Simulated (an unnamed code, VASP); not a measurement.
**Two plane-wave programs on Ru**

```
Ru
1.0
     2.79727    0.00000    0.00000
    -1.39864    2.42251    0.00000
     0.00000    0.00000    4.25238
Ru
2
Direct
  0.35336 0.70672 0.25000
  0.64664 0.29328 0.75000
```

Change from the starting cell: mode 5 frozen in at +0.093 Å, equal normal strain along x and y +0.0400.

Alike in both runs: task single point; functional PBEsol; k mesh 18 × 18 × 10; occupations gaussian, width 0.15 eV; no spin polarisation.

|  | VASP | unnamed code |
| --- | --- | --- |
| version | VASP 6.6.1 | unnamed code |
| potentials or method | VASP PAW PBE potentials, release 64 (Ru_pv) | scalar-relativistic, plane waves, PAW |
| plane-wave cutoff (eV) | 520 | 420 |
| valence electrons in the cell | 28 | 32 |

```csv
,VASP,unnamed code,unnamed code less VASP
gap on the k mesh at the Fermi level (eV),none,none,-
pressure (GPa),-19.9,-19.8,+0.11
"traceless stress, the component that is largest in VASP (GPa)",9.86,9.86,-0.003
rms of the force components (eV/Å),0.647,0.647,+0.0001
```

VASP's potentials were made for PBE, not for PBEsol, and the unnamed code warns of the same on its side. Atom by atom the forces differ by 0.000 eV/Å (rms over components). A gap of «none» marks a metal or a gap that the smearing closes. VASP's potentials hold 28 valence electrons a cell and the unnamed code's 32, so a difference there can come from the potentials and not from the codes.

How long it took:

- unnamed code: 8.6 s of wall time on 1 thread of an Intel Xeon 6975P-C (Granite Rapids), started by `dft run input.yaml --threads 1 --pin off --max-ram 2048MiB --backend cpu --events-out ev --progress --plain --runs-dir out`.

Each time is that of a single run on a shared host, so it is rough. A time includes anything else that the run computed. The unnamed code was a development build. These times show the scale of the cost.
